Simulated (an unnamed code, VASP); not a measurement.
**Ga2O3 in VASP and in the unnamed code**

INCAR

```
SYSTEM = Ga2O3
PREC = Accurate
ENCUT = 520
EDIFF = 1E-7
ISMEAR = 0
SIGMA = 0.05
LREAL = .FALSE.
LASPH = .TRUE.
NELM = 80
ALGO = Normal
ISIF = 2
LWAVE = .FALSE.
LCHARG = .FALSE.
GGA = PE
NBANDS = 55
```

Contents of KPOINTS:

```
Automatic mesh
0
G
  6 6 6
  0 0 0
```

POSCAR

```
Ga2O3
1.0
    2.4655064421      1.4234608080      4.7680869745
   -2.4655064421      1.4234608080      4.7680869745
    0.0000000000     -2.8469216161      4.7680869745
Ga O
4 6
Direct
    0.3558687539      0.3558687539      0.3558687539
    0.1441312461      0.1441312461      0.1441312461
    0.6441312461      0.6441312461      0.6441312461
    0.8558687539      0.8558687539      0.8558687539
    0.5531733332      0.9468266668      0.2500000000
    0.2500000000      0.5531733332      0.9468266668
    0.9468266668      0.2500000000      0.5531733332
    0.4468266668      0.0531733332      0.7500000000
    0.7500000000      0.4468266668      0.0531733332
    0.0531733332      0.7500000000      0.4468266668
```

Input for the unnamed code:

```yaml
crystal:
  lattice:
    - [2.4655064421, 1.423460808, 4.7680869745]
    - [-2.4655064421, 1.423460808, 4.7680869745]
    - [0.0, -2.8469216161, 4.7680869745]
  atoms:
    - { symbol: Ga, position: [0.3558687539, 0.3558687539, 0.3558687539] }
    - { symbol: Ga, position: [0.1441312461, 0.1441312461, 0.1441312461] }
    - { symbol: Ga, position: [0.6441312461, 0.6441312461, 0.6441312461] }
    - { symbol: Ga, position: [0.8558687539, 0.8558687539, 0.8558687539] }
    - { symbol: O, position: [0.5531733332, 0.9468266668, 0.25] }
    - { symbol: O, position: [0.25, 0.5531733332, 0.9468266668] }
    - { symbol: O, position: [0.9468266668, 0.25, 0.5531733332] }
    - { symbol: O, position: [0.4468266668, 0.0531733332, 0.75] }
    - { symbol: O, position: [0.75, 0.4468266668, 0.0531733332] }
    - { symbol: O, position: [0.0531733332, 0.75, 0.4468266668] }
basis:
  ecutwfc: 420
kpoints:
  mp_grid: { grid: [6, 6, 6] }
hamiltonian:
  xc: pbe
scf:
  occupations: { method: gaussian, width: 0.05 }
output:
  forces: true
  stress: true
  eigenvalues: true
```

Change from the starting cell: strain -0.025 along x and y, +0.050 along z, atoms carried along.

Alike in both runs: task single point; functional PBE; k mesh 6 × 6 × 6; occupations gaussian, width 0.05 eV; no spin polarisation.

```csv
,VASP,unnamed code
version,VASP 6.6.1,unnamed code
potentials or method,"VASP PAW PBE potentials, release 64 (Ga_d, O)","scalar-relativistic, plane waves, PAW"
plane-wave cutoff (eV),520,420
valence electrons in the cell,88,88
```

```csv
,VASP,unnamed code,unnamed code less VASP
gap on the k mesh at the Fermi level (eV),2.29,2.30,+0.009
least direct gap on the mesh (eV),2.43,2.44,+0.008
pressure (GPa),2.8,1.9,-0.89
"traceless stress, the component that is largest in VASP (GPa)",-13.35,-13.28,+0.065
rms of the force components (eV/Å),0.121,0.120,-0.0011
```

Atom by atom the forces differ by 0.004 eV/Å (rms over components). With one functional, cell and mesh, what is left measures potentials, basis and numerics.

How long it took:

|  | VASP | unnamed code |
| --- | --- | --- |
| wall time | not given | 5.2 s |
| run on | 1 core | 2 threads |
| processor | Intel Xeon Platinum 8259CL (Skylake/Cascade Lake) | Arm Neoverse V1 |
| launch command | `mpirun -np 1 vasp_std > vasp.out` | `dft run input.yaml --threads 2 --pin off --max-ram 5120MiB --backend cpu --events-out ev --progress --plain --runs-dir out` |

Each run was timed once on a shared host, so it is rough. A time includes anything else that the run computed. The unnamed code was a development build. These times show the scale of the cost.
